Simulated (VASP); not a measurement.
Runs of VASP 6.6.1 on Fe. The structure is that of space group Fd-3m (No. 227), or close to it. The cells are those of the table. 

```tsv
task	cell	k mesh	cutoff (eV)	gap on the mesh (eV)	pressure (GPa)
single point	a = 3.353 Å, angles 60.0°, 2 atoms	13 × 13 × 13	520	none	13.1
single point	a = 3.401 Å, angles 60.0°, 2 atoms	13 × 13 × 13	520	none	(b)
single point	a = 3.537 Å, angles 60.0°, 2 atoms	13 × 13 × 13	520	none	-10.8
single point	a = 3.448 Å, angles 60.0°, 2 atoms	11 × 11 × 11	520	none	-1.4
single point	a = 3.448 Å, angles 60.0°, 2 atoms	13 × 13 × 13	520	none	-1.4
single point	a = 3.580 Å, angles 60.0°, 2 atoms	13 × 13 × 13	520	none	-14.2
single point	a = 3.493 Å, angles 60.0°, 2 atoms	13 × 13 × 13	520	none	(a)
relaxation of cell and atoms	relaxed from a = 3.556 Å, angles 60.0°, 2 atoms	11 × 11 × 11	600	none	0.0
single point	a = 3.304 Å, angles 60.0°, 2 atoms	13 × 13 × 13	520	none	23.0
```

Alike in all rows: level PBE; potentials or basis VASP PAW PBE potentials, release 64 (Fe); no spin polarisation; smearing fermi-dirac 0.1 eV.

Question: Estimate the missing entries.

Answer: (a) -6.6; (b) 5.0.

Caveats: the run has no spin polarisation.

A gap of «none» marks levels without a gap at the run's occupations.

Wall-clock times with 2 atoms in the input: PBE single point (8 runs), 21 to 62 s each; PBE cell relaxation, 93 s. They ran on one MPI rank of Intel Xeon 6975P-C. Launch command: `mpirun -np 1 vasp_std > vasp.out`. Each time covers all that its run computed. The hosts were shared with other jobs.
